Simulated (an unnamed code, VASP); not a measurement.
## Br: VASP beside the unnamed code

Contents of INCAR:

```
SYSTEM = Br
ALGO = Normal
EDIFF = 1E-6
ENCUT = 520
GGA = CA
ISIF = 2
ISMEAR = 1
LASPH = .True.
LCHARG = .True.
LELF = .True.
LREAL = .False.
LVHAR = .True.
LWAVE = .False.
NBANDS = 22
NELM = 100
PREC = Accurate
SIGMA = 1.0
```

Contents of KPOINTS:

```
k-points
0
Gamma
  9 9 4
  0 0 0
```

POSCAR

```
Br
1.0
    3.3280929616     -1.9517224565      0.0000000000
    3.3280929616      1.9517224565      0.0000000000
    0.0000000000      0.0000000000      8.4732333614
Br
4
Direct
    0.8406697304      0.1593302696      0.1209213125
    0.6593302696      0.3406697304      0.6209213125
    0.1593302696      0.8406697304      0.8790786875
    0.3406697304      0.6593302696      0.3790786875
```

Input for the unnamed code:

```yaml
crystal:
  lattice:
    - [3.3280929616, -1.9517224565, 0.0]
    - [3.3280929616, 1.9517224565, 0.0]
    - [0.0, 0.0, 8.4732333614]
  atoms:
    - { symbol: Br, position: [0.8406697304, 0.1593302696, 0.1209213125] }
    - { symbol: Br, position: [0.6593302696, 0.3406697304, 0.6209213125] }
    - { symbol: Br, position: [0.1593302696, 0.8406697304, 0.8790786875] }
    - { symbol: Br, position: [0.3406697304, 0.6593302696, 0.3790786875] }
hamiltonian:
  xc: lda
  pseudopotentials:
    kind: paw
    paw:
      Br: "pseudopotentials/Br.paw"
basis:
  ecutwfc: 420
  fft_grid_basis: typed
kpoints:
  mp_grid: { grid: [9, 9, 4], shift: [0, 0, 0] }
magnetization:
  spin_polarized: false
scf:
  occupations: { method: methfessel_paxton, width: 1.0 }
  lower_state_search: "off"
output:
  stress: true
```

Alike in both runs: task single point; functional LDA; k mesh 9 × 9 × 4; occupations methfessel-paxton of order 1, width 1 eV; no spin polarisation.

|  | VASP | unnamed code |
| --- | --- | --- |
| version | VASP 6.6.1 | unnamed code |
| potentials or method | VASP PAW LDA potentials, release 64 (Br) | plane waves (420 eV) with PAW, scalar-relativistic |
| plane-wave cutoff (eV) | 520 | 420 |
| valence electrons in the cell | 28 | 28 |

```csv
,VASP,unnamed code,unnamed code less VASP
pressure (GPa),-0.6,-0.7,-0.08
"traceless stress, the component that is largest in VASP (GPa)",0.61,0.71,+0.099
```

The unnamed code warns that its potentials were made for another functional, while VASP's fit it. LDA's correlation is that of Perdew and Zunger in VASP and of Perdew and Wang (1992) in the unnamed code.

Run times:

|  | VASP | unnamed code |
| --- | --- | --- |
| wall time | not given | 2.9 s |
| run on | 1 core | 2 threads |
| processor | virtual AMD Turin | Arm Neoverse V2 |
| launch command | `mpirun -np 1 vasp_std > vasp.out` | `dft run input.yaml --threads 2 --pin off --max-ram 5120MiB --backend cpu --events-out ev --progress --plain --runs-dir out` |

Each run was timed once on a shared host, so it is rough. A time includes anything else that the run computed. The unnamed code was a development build.
